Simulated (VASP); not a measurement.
# Na2HgP (Cmcm) in VASP: single point with PBE

Aim: the single point of Na2HgP with PBE.

Program: VASP 6.6.1. These are calculated values, not measurements. Logs are shortened: lines on timing, memory, paths and dates and some standing lists are left out, and cuts for length are marked.

### 1 The cell of the first run

It takes space group Cmcm (No. 63, orthorhombic). Conventional cell: a = 9.154 Å, b = 7.370 Å, c = 5.596 Å, α = 90.00°, β = 90.00°, γ = 90.00°. Hg (site symmetry 2/m) has 2 P at 2.37 Å and 2 Hg at 2.80 Å within 3.1 Å. P (site symmetry m2m) has 2 Hg at 2.37 Å and 8 Na at 3.12 to 3.30 Å within 3.3 Å. Within 4.1 Å of Na (site symmetry m) lie 4 P at 3.12 to 3.30 Å and 7 Na at 3.16 to 3.95 Å and 4 Hg at 3.38 to 3.47 Å.

### 2 Single point, PBE

Contents of INCAR:

```
PREC = Accurate
ENCUT = 500
EDIFF = 1E-6
ISMEAR = -1
SIGMA = 0.0325
LREAL = F
LASPH = T
NELM = 120
ALGO = Normal
ISIF = 2
LWAVE = F
LCHARG = F
GGA = PE
NBANDS = 41
GGA_COMPAT = F
```

Contents of KPOINTS:

```
Automatic mesh
0
Gamma
  6 6 6
```

Contents of POSCAR:

```
Na2HgP
1.0
    4.5771720000      3.6849660000      0.0000000000
    4.5771720000     -3.6849660000      0.0000000000
    0.0000000000      0.0000000000     -5.5960810000
Hg P Na
2 2 4
Direct
    0.5000000000      0.5000000000      0.0000000000
    0.5000000000      0.5000000000      0.5000000000
    0.2405000000      0.7595000000      0.7500000000
    0.7595000000      0.2405000000      0.2500000000
    0.6861000000      0.9685000000      0.7500000000
    0.3139000000      0.0315000000      0.2500000000
    0.9685000000      0.6861000000      0.2500000000
    0.0315000000      0.3139000000      0.7500000000
```

Potentials or basis: VASP PAW PBE potentials, release 64 (Hg, P, Na_pv).

On the command line:

```console
> cat potpaw_PBE.64/Hg/POTCAR potpaw_PBE.64/P/POTCAR potpaw_PBE.64/Na_pv/POTCAR > POTCAR
> mpirun -np 1 vasp_std > vasp.out
```

OUTCAR:

```text
PREC = Accurate
   ENCUT = 500
   EDIFF = 1E-6
   ISMEAR = -1
   LREAL = F
   LASPH = T
   NELM = 120
   ISIF = 2
   GGA = PE

 ion  position               nearest neighbor table
   1  0.500  0.500  0.000-   3 2.37   4 2.37   2 2.80   2 2.80
   2  0.500  0.500  0.500-   3 2.37   4 2.37   1 2.80   1 2.80
   3  0.240  0.760  0.750-   1 2.37   2 2.37
   4  0.760  0.240  0.250-   1 2.37   2 2.37
   5  0.686  0.968  0.750-
   6  0.314  0.032  0.250-
   7  0.968  0.686  0.250-
   8  0.032  0.314  0.750-

  LATTYP: Found a base centered orthorhombic cell.
 ALAT       =     7.3699320000
 B/A-ratio  =     1.2421205515
 C/A-ratio  =     0.7593124333

  Lattice vectors:

 A1 = (  -4.5771720000,   3.6849660000,   0.0000000000)
 A2 = (   4.5771720000,   3.6849660000,   0.0000000000)
 A3 = (   0.0000000000,   0.0000000000,  -5.5960810000)

Analysis of symmetry for initial positions (statically):
=====================================================================
 Subroutine PRICEL returns:
 Original cell was already a primitive cell.

 Routine SETGRP: Setting up the symmetry group for a
 base centered orthorhombic supercell.

 Subroutine GETGRP returns: Found  8 space group operations
 (whereof  4 operations were pure point group operations)
 out of a pool of  8 trial point group operations.

The static configuration has the point symmetry C_2h.
 The point group associated with its full space group is D_2h.

Analysis of symmetry for dynamics (positions and initial velocities):
=====================================================================
 Subroutine PRICEL returns:
 Original cell was already a primitive cell.

 Routine SETGRP: Setting up the symmetry group for a
 base centered orthorhombic supercell.

 Subroutine GETGRP returns: Found  8 space group operations
 (whereof  4 operations were pure point group operations)
 out of a pool of  8 trial point group operations.

The dynamic configuration has the point symmetry C_2h.
 The point group associated with its full space group is D_2h.

 Subroutine INISYM returns: Found  8 space group operations
 (whereof  4 operations are pure point group operations),
 and found     1 'primitive' translations

----------------------------------------------------------------------------------------

[... 101 lines left out ...]
   LASPH  =      T    aspherical Exc in radial PAW
   ENCUT  =  500.0 eV  36.75 Ry    6.06 a.u.  10.71 10.71 10.20*2*pi/ulx,y,z
   NELM   =    120;   NELMIN=  2; NELMDL= -5     # of ELM steps
   EDIFF  = 0.1E-05   stopping-criterion for ELM
   LREAL  =      F    real-space projection
   EDIFFG = 0.1E-04   stopping-criterion for IOM
   NSW    =      0    number of steps for IOM
   IBRION =     -1    ionic relax: 0-MD 1-quasi-New 2-CG
   NFREE  =      0    steps in history (QN), initial steepest desc. (CG)
   ISIF   =      2    stress and relaxation
   ISYM   =      2    0-nonsym 1-usesym 2-fastsym
   POTIM  = 0.5000    time-step for ionic-motion
   TEBEG  =    0.0;   TEEND  =   0.0 temperature during run
   PSTRESS=    0.0 pullay stress
   NELECT =      62.0000    total number of electrons
   NUPDOWN=      -1.0000    fix difference up-down
   EMIN   =  10.00;   EMAX   =-10.00  energy-range for DOS
   EFERMI =   0.00;   METHOD = LEGACY
   ISMEAR =    -1;   SIGMA  =   0.03  broadening in eV -4-tet -1-fermi 0-gaus
   EFERMI_NEDOS =   21; number of points for ismear=-14 and -15
   IALGO  =     38    algorithm
   IMIX   =      4    mixing-type and parameters
     AMIX     =   0.40;   BMIX     =  1.00
     AMIX_MAG =   1.60;   BMIX_MAG =  1.00
  volume/ion in A,a.u.               =      23.60       159.24
  Fermi-wavevector in a.u.,A,eV,Ry     =   1.129511  2.134466 17.358248  1.275795
  Thomas-Fermi vector in A             =   2.266205
   LORBIT       =      0    0 simple, 1 ext, 2 COOP (PROOUT), +10 PAW based schemes
   GGA     = PE    functional components
   LHFCALC =     F    Hartree Fock is set to
   AEXX    =    0.0000 exact exchange contribution
   IVDW    =     0    specifies the selected vdW correction
   LEPSILON=     F    determine dielectric tensor
   LRPA    =     F    only Hartree local field effects (RPA)
 non-spin polarized calculation
  energy-cutoff  :      500.00
  volume of cell :      188.78
 maximum number of plane-waves:      4826
 NGX is ok and might be reduce to    48

 number of electron      61.9999980 magnetization

 Free energy of the ion-electron system (eV)
  ---------------------------------------------------
  ext. energy  EPLUGINS =         0.00000000
  ---------------------------------------------------
  free energy    TOTEN  =       -16.79028335 eV

  energy without entropy =      -16.77496952  energy(sigma->0) =      -16.78262644

 E-fermi :   3.4090     XC(G=0):  -8.7075

 val. band max:        3.4037719758   @ k =  -0.3333   0.1667   0.3333
 cond. band min:       3.4167905795   @ k =   0.3333   0.1667   0.0000
 fundamental gap:      0.0130186036
 Fermi energy:         3.4089620921

 k-point     1 :       0.0000    0.0000    0.0000
  band No.  band energies     occupation
      1     -21.9216      2.00000
      2     -21.9150      2.00000
      3     -21.9090      2.00000
      4     -21.8941      2.00000
      5     -21.8921      2.00000
      6     -21.8808      2.00000
[... 1045 lines left out ...]
     40       8.3107      0.00000
     41       8.6711      0.00000

 [... further k-points ...]
[... 5 lines left out ...]
  --------------------------------------------------------------------------------------
  -------------------------------------------------------------------------------------
  Total       -0.8396039      7.9654816     10.7846299      0.0000000      0.0000000      0.0000000
  in kB       -7.1259099     67.6048601     91.5316144      0.0000000      0.0000000      0.0000000
  external PRESSURE =      50.6701882 kB  Pullay stress =       0.0000000 kB

 VOLUME and BASIS-vectors are now :
 -----------------------------------------------------------------------------
  energy-cutoff  :      500.00
  volume of cell :      188.78
      direct lattice vectors                 reciprocal lattice vectors
     4.577172000  3.684966000  0.000000000     0.109237756  0.135686462  0.000000000
     4.577172000 -3.684966000  0.000000000     0.109237756 -0.135686462  0.000000000
     0.000000000  0.000000000 -5.596081000     0.000000000  0.000000000 -0.178696484

 POSITION                                       TOTAL-FORCE (eV/Angst)
 -----------------------------------------------------------------------------------
      4.57717      0.00000      0.00000         0.000000      0.000000      0.000000
      4.57717      0.00000     -2.79804         0.000000     -0.000000      0.000000
      4.57717     -1.91250     -4.19706         0.000000     -2.631287      0.000000
      4.57717      1.91250     -1.39902         0.000000      2.631287      0.000000
      7.57339     -1.04063     -4.19706        -0.051638     -0.022113     -0.000000
      1.58096      1.04063     -1.39902         0.051638      0.022113      0.000000
      7.57339      1.04063     -1.39902        -0.051638      0.022113      0.000000
      1.58096     -1.04063     -4.19706         0.051638     -0.022113     -0.000000
 -----------------------------------------------------------------------------------
    total drift:                                0.000000      0.000000      0.000000

  FREE ENERGIE OF THE ION-ELECTRON SYSTEM (eV)
  ---------------------------------------------------
  free  energy   TOTEN  =       -16.7902833540 eV

  energy  without entropy=      -16.7749695227  energy(sigma->0) =      -16.78262644
```

stdout:

```text
POSCAR found type information on POSCAR HgP Na
 POSCAR found :  3 types and       8 ions
 scaLAPACK will be used
 LDA part: xc-table for (Slater+PW92), standard interpolation
 POSCAR, INCAR and KPOINTS ok, starting setup
 FFT: planning ... GRIDC
 FFT: planning ... GRID_SOFT
 FFT: planning ... GRID
 WAVECAR not read
 entering main loop
```

It took 6.2 min on 1 thread of Intel Xeon (Emerald Rapids), shared host; peak memory 0.5 GiB.

What came out:

| Quantity | Value |
| --- | --- |
| Free energy | -16.7903 eV |
| Pressure | 5.1 GPa |
| Largest force | 2.631 eV/Å |
| Band gap on the k mesh | zero (bands 31 and 32 overlap by 2.10 eV) |

Forces on the atoms (eV/Å):
```
Hg   0.000  0.000  0.000
Hg   0.000  0.000  0.000
P    0.000 -2.631  0.000
P    0.000  2.631  0.000
Na  -0.052 -0.022  0.000
Na   0.052  0.022  0.000
Na  -0.052  0.022  0.000
Na   0.052 -0.022  0.000
```

Stress tensor (GPa, compression positive):
```
-0.71  0.00  0.00
 0.00  6.76  0.00
 0.00  0.00  9.15
```

Caveat: the stress differs along the axes, from -1 to 9 GPa; spin-orbit coupling is left out, which moves the levels of the heavy elements; forces of over 1 eV/Å act on the atoms, so gaps and moduli don't describe the material at rest.
